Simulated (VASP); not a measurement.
Crystal: RbCl.

```
Rb Cl
1.0
     0.00000    3.27400    3.27400
     3.27400    0.00000    3.27400
     3.27400    3.27400    0.00000
Rb Cl
1 1
Direct
  0.00000 0.00000 0.00000
  0.50000 0.50000 0.50000
```

Base run:

```yaml
Program: VASP 6.6.1
Functional: PBEsol
Potentials_or_basis: VASP PAW PBE potentials, release 64 (Rb_sv, Cl)
Cutoff: 500 eV
k_mesh: 7 × 7 × 7
Occupations: gaussian, width 0.1 eV
Spin: no spin polarisation
```

Its results: band gap on the k mesh 4.89 eV, direct; pressure 0.0 GPa.

Problem. The run is repeated on the same cell with these changes: occupations from gaussian, width 0.1 eV to fermi-dirac, width 0.05 eV; dispersion from none to D3(BJ). What comes out?

Solution. Band gap on the k mesh 4.89 eV, direct; pressure -1.0 GPa.

Caveats: the PAW data sets were made with another functional, which shifts forces and pressure a little.

A k mesh can miss the band edges.

Wall-clock times with 2 atoms in the input: PBEsol+D3(BJ) single point, 46 s; PBEsol single point, 49 s. They ran on one MPI rank of AMD EPYC 7R13. Each time covers all that its run computed. The hosts were shared with other jobs, which can slow a run.
